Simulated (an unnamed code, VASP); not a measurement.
## MnO2: VASP beside the unnamed code

```xyz
3
Lattice="1.4472 0.8356 4.6443 -1.4472 0.8356 4.6443 0.0000 -1.6711 4.6443" Properties=species:S:1:pos:R:3 pbc="T T T"
Mn    0.0000    0.0000    0.0000
O     0.0000    0.0000    3.6833
O     0.0000    0.0000   10.2494
```

Alike in both runs: task single point; functional PBEsol; k mesh 12 × 12 × 12; collinear spin; Hubbard terms Mn d U = 3.5 eV.

|  | VASP | unnamed code |
| --- | --- | --- |
| version | VASP 6.6.1 | unnamed code |
| potentials or method | VASP PAW PBE potentials, release 64 (Mn_pv, O), cutoff 520 eV | plane waves, PAW |
| occupations | fermi-dirac, width 0.1 eV | fermi-dirac |
| valence electrons in the cell | 25 | 27 |

VASP gave:

```
pressure (GPa)                                                : -3.6
traceless stress, the component that is largest in VASP (GPa) : 0.71
net moment per atom (μB)                                      : 1.00
size of the moment on the site where the two differ most (μB) : 3.18
```

**Question.** What did the unnamed code give for the same quantities?

**Answer.** Pressure (GPa): -4.1; traceless stress, the component that is largest in VASP (GPa): 0.63; net moment per atom (μB): 1.00; size of the moment on the site where the two differ most (μB): 2.80.

VASP's potentials were made for PBE, not for PBEsol. Site moments also hang on the region over which each program counts them. The programs project onto different local orbitals, so the same U acts differently, and such runs can settle in different states. VASP's potentials hold 25 valence electrons a cell and the unnamed code's 27, so a difference there can come from the potentials and not from the codes.
